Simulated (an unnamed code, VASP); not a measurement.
Two plane-wave programs on MgS

Contents of INCAR:

```
PREC = Accurate
ENCUT = 600
EDIFF = 1E-7
ISMEAR = -1
SIGMA = 0.03
LREAL = False
LASPH = True
NELM = 60
ALGO = Normal
ISIF = 3
LWAVE = False
LCHARG = False
GGA = PE
IBRION = 2
NSW = 100
EDIFFG = -0.005
```

File KPOINTS:

```
regular mesh
0
Gamma
  14 14 14
```

POSCAR

```
MgS
1.0
    0.0000000000      2.4445947985      2.4445947985
    2.4445947985      0.0000000000      2.4445947985
    2.4445947985      2.4445947985      0.0000000000
Mg S
1 1
Direct
    0.0000000000      0.0000000000      0.0000000000
    0.5000000000      0.5000000000      0.5000000000
```

Input for the unnamed code:

```yaml
crystal:
  lattice:
    - [0.0, 2.4445947985, 2.4445947985]
    - [2.4445947985, 0.0, 2.4445947985]
    - [2.4445947985, 2.4445947985, 0.0]
  atoms:
    - { symbol: Mg, position: [0.0, 0.0, 0.0] }
    - { symbol: S, position: [0.5, 0.5, 0.5] }
kpoints:
  mp_grid: { grid: [14, 14, 14] }
scf:
  occupations: { method: fermi_dirac, width: 0.03 }
hamiltonian:
  xc: pbe
  pseudopotentials: { kind: paw }
output:
  forces: true
  stress: true
  write_density: true
  write_potential: true
  elf: true
  volumetric_format: npy
relax:
  f_tol: 0.005
  max_steps: 80
  cell: {}
```

Alike in both runs: task relaxation of cell and atoms; functional PBE; k mesh 14 × 14 × 14; occupations fermi-dirac, width 0.03 eV; no spin polarisation.

|  | VASP | unnamed code |
| --- | --- | --- |
| version | VASP 6.6.1 | unnamed code |
| potentials or method | VASP PAW PBE potentials, release 64 (Mg, S) | PAW with the unnamed code's default frozen-core files, scalar-relativistic |
| plane-wave cutoff (eV) | 600 | 420 |
| valence electrons in the cell | 8 | 16 |

```csv
,VASP,unnamed code,unnamed code less VASP
"gap on the k mesh at the Fermi level, each at its own relaxed structure (eV)",2.75,2.76,+0.007
relaxed volume (Å³/atom),17.80,17.87,+0.066
relaxed cell length with the largest relative difference (Å),3.693,3.697,+0.0046
```

VASP's potentials hold 8 valence electrons a cell and the unnamed code's 16, so a difference there can come from the potentials and not from the codes.

Noted on VASP's run: the volume moved by over 15 %.

How long it took:

|  | unnamed code | VASP |
| --- | --- | --- |
| wall time | 8.8 s | not given |
| run on | 1 thread | 1 core |
| processor | Arm Neoverse V2 | Intel Xeon 6975P-C |
| launch command | `dft run input.yaml --threads 1 --pin off --max-ram 2048MiB --backend cpu --events-out ev --progress --plain --runs-dir out` | `mpirun -np 1 vasp_std > vasp.out` |

Each time is that of a single run on a shared host, so it is rough. The unnamed code's time covers its whole relaxation, of 6 steps. The unnamed code was a development build.
